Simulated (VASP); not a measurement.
Here is a VASP 6.6.1 calculation.

File INCAR:

```
SYSTEM = SiGe3Pt
PREC = Accurate
ENCUT = 500
EDIFF = 1E-6
ISMEAR = 0
SIGMA = 0.2
LREAL = .False.
LASPH = .True.
NELM = 120
ALGO = Normal
ISIF = 2
LWAVE = .False.
LCHARG = .False.
GGA = PE
NBANDS = 36
GGA_COMPAT = .False.
```

File KPOINTS:

```
regular mesh
0
Gamma
  4 4 3
  0 0 0
```

File POSCAR:

```
SiGe3Pt
1.0
    5.6142693493      0.0000000035      0.0000000000
   -2.8071346776      4.8620998784      0.0000000000
    0.0000000000      0.0000000000      4.5460887369
Si Ge Pt
1 3 1
Direct
    0.0000000000      0.0000000000      0.0000000000
    0.5000000000      0.0000000000      0.5000000000
    0.0000000000      0.5000000000      0.5000000000
    0.5000000000      0.5000000000      0.5000000000
    0.0000000000      0.0000000000      0.5000000000
```

Potentials or basis: VASP PAW PBE potentials, release 64 (Si, Ge_d, Pt).

Launch:

```bash
$ cat potpaw_PBE.64/Si/POTCAR potpaw_PBE.64/Ge_d/POTCAR potpaw_PBE.64/Pt/POTCAR > POTCAR
$ mpirun -np 1 vasp_std > vasp.out
```

**Question.** What does it give for the pressure?

**Answer.** 0.0 GPa.

**Question.** What does it give for the band gap on the k mesh?

**Answer.** Zero (bands 28 and 29 overlap by 1.44 eV).

Caveat: the k points lie up to 0.46 Å⁻¹ apart, too coarse for converged energies and pressures of a metal; spin-orbit coupling is left out, which moves the levels of the heavy elements.

Time and hardware: the PBE single point behind this (5 atoms in its input) needed 36 s (wall time) on one MPI rank of Intel Xeon 8481C. The host was shared with other jobs, which can slow a run.
